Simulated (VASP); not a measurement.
A run of VASP 6.6.1 is set up as follows.

INCAR

```
SYSTEM = BN
PREC = Accurate
ENCUT = 600
EDIFF = 1E-6
ISMEAR = 0
SIGMA = 0.02
LREAL = .FALSE.
LASPH = .TRUE.
NELM = 120
ALGO = Normal
ISIF = 2
LWAVE = .FALSE.
LCHARG = .FALSE.
GGA = PE
IVDW = 12
NBANDS = 16
GGA_COMPAT = .FALSE.
```

KPOINTS

```
regular mesh
0
G
  6 6 1
  0 0 0
```

Contents of POSCAR:

```
BN
1.0
    2.4982400000      0.0000000000      0.0000000000
   -1.2491200000      2.1635393048      0.0000000000
    0.0000000000      0.0000000000      6.6357000000
B N
2 2
Direct
    0.3333333333      0.6666666667      0.2500000000
    0.6666666667      0.3333333333      0.7500000000
    0.3333333333      0.6666666667      0.7500000000
    0.6666666667      0.3333333333      0.2500000000
```

Potentials or basis: VASP PAW PBE potentials, release 64 (B, N).

The run is started by

```console
$ cat potpaw_PBE.64/B/POTCAR potpaw_PBE.64/N/POTCAR > POTCAR
$ mpirun -np 1 vasp_std > vasp.out
```

Problem. Estimate the pressure.

Solution. 3.1 GPa.

Problem. Estimate the dispersion energy per atom.

Solution. -0.142 eV.

Problem. Estimate the band gap on the k mesh.

Solution. 4.34 eV (least direct gap 4.70 eV).

Stress tensor (GPa, compression positive):
```
3.45 0.00 0.00
0.00 3.45 0.00
0.00 0.00 2.39
```

Caveat: the k points lie up to 0.95 Å⁻¹ apart. A hybrid or GW would open this gap; PBE tends to underestimate it.

Cost: the PBE+D3(BJ) single point behind this (4 atoms in its input) needed 11 s of wall time on one MPI rank of Intel Xeon 8481C. The host was shared with other jobs.
